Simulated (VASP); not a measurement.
A run of VASP 6.6.1 is set up as follows.

INCAR

```
ALGO = Fast ; EDIFF = 1E-7
ENCUT = 520 ; GGA = PS
ISIF = 2 ; ISMEAR = 0
LASPH = T ; LCHARG = F
LREAL = F ; LWAVE = F
NBANDS = 34 ; NELM = 100
PREC = Accurate ; SIGMA = 0.1
```

Contents of KPOINTS:

```
k-points
0
Gamma
  10 10 10
```

The input POSCAR:

```
CoPb3
1.0
    4.6069181517      0.0000000000      0.0000000000
    0.0000000000      4.6069181517      0.0000000000
    0.0000000000      0.0000000000      4.6069181517
Pb Co
3 1
Direct
    0.0000000000      0.5000000000      0.5000000000
    0.5000000000      0.0000000000      0.5000000000
    0.5000000000      0.5000000000      0.0000000000
    0.0000000000      0.0000000000      0.0000000000
```

Potentials or basis: VASP PAW PBE potentials, release 64 (Pb_d, Co).

Launch:

```sh
$ cat potpaw_PBE.64/Pb_d/POTCAR potpaw_PBE.64/Co/POTCAR > POTCAR
$ mpirun -np 1 vasp_std > vasp.out
```

Question: Predict the pressure.

Answer: -1.4 GPa.

Question: Predict the band gap on the k mesh.

Answer: Zero (an odd number of electrons rules out a gap without spin polarisation).

Caveat: the PAW data sets were made with another functional, which shifts forces and pressure a little; spin-orbit coupling is left out, which moves the levels of the heavy elements; the run has no spin polarisation. Spin polarisation is off, so any magnetic state and its effect on volume and gap are missing.

Cost: the PBEsol single point behind this (4 atoms in its input) took 5.4 min of wall time on one MPI rank of AMD EPYC 7R43 (Zen 3). The host was shared, so the time is rough.
